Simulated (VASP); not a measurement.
Write the native input for VASP 6.6.1 that does the following.

* Task: single point
* Functional: BLYP
* Potentials or basis: VASP PAW PBE potentials, release 64 (Fe)
* Cutoff: 520 eV
* k mesh: 15 × 15 × 15
* Occupations: fermi-dirac, width 0.1 eV
* Spin: no spin polarisation
* Dipole correction: no
* Further INCAR settings: ALGO = Normal; EDIFF = 1e-06; NBANDS = 10

The structure of Fe lies in POSCAR:

```
Fe
1.0
    2.2707438387      0.0000000000      0.0000000000
    0.0000000000      2.2707438387      0.0000000000
    0.0000000000      0.0000000000      2.2707438387
Fe
1
Direct
    0.0000000000      0.0000000000      0.0000000000
```

This cell differs from its parent crystal: volume scaled by 0.96.

The input as run:

INCAR

```
SYSTEM = Fe
AGGAC = 1.0
AGGAX = 1.0
ALDAC = 0.0
ALDAX = 1.0
ALGO = Normal
EDIFF = 1E-6
ENCUT = 520
GGA = B5
ISIF = 2
ISMEAR = -1
LASPH = .TRUE.
LCHARG = .FALSE.
LREAL = .FALSE.
LWAVE = .FALSE.
NBANDS = 10
NELM = 60
PREC = Accurate
SIGMA = 0.1
```

KPOINTS

```
k-points
0
G
  15 15 15
  0 0 0
```

Potentials or basis: VASP PAW PBE potentials, release 64 (Fe).

Command:

```console
$ cat potpaw_PBE.64/Fe/POTCAR > POTCAR
$ mpirun -np 1 vasp_std > vasp.out
```

It gave:

```json
{"Pressure": "7.7 GPa", "Band gap on the k mesh": "zero (band 4 reaches 8.26 eV, above the bottom of band 5 at 5.57 eV)"}
```

Caveat: the PAW data sets were made with another functional, which shifts forces and pressure a little; the run has no spin polarisation.

Wall time 6.8 s on 1 thread of Intel(R) Xeon(R) 6975P-C (Granite Rapids), on a shared host, peak memory 0.12 GiB.
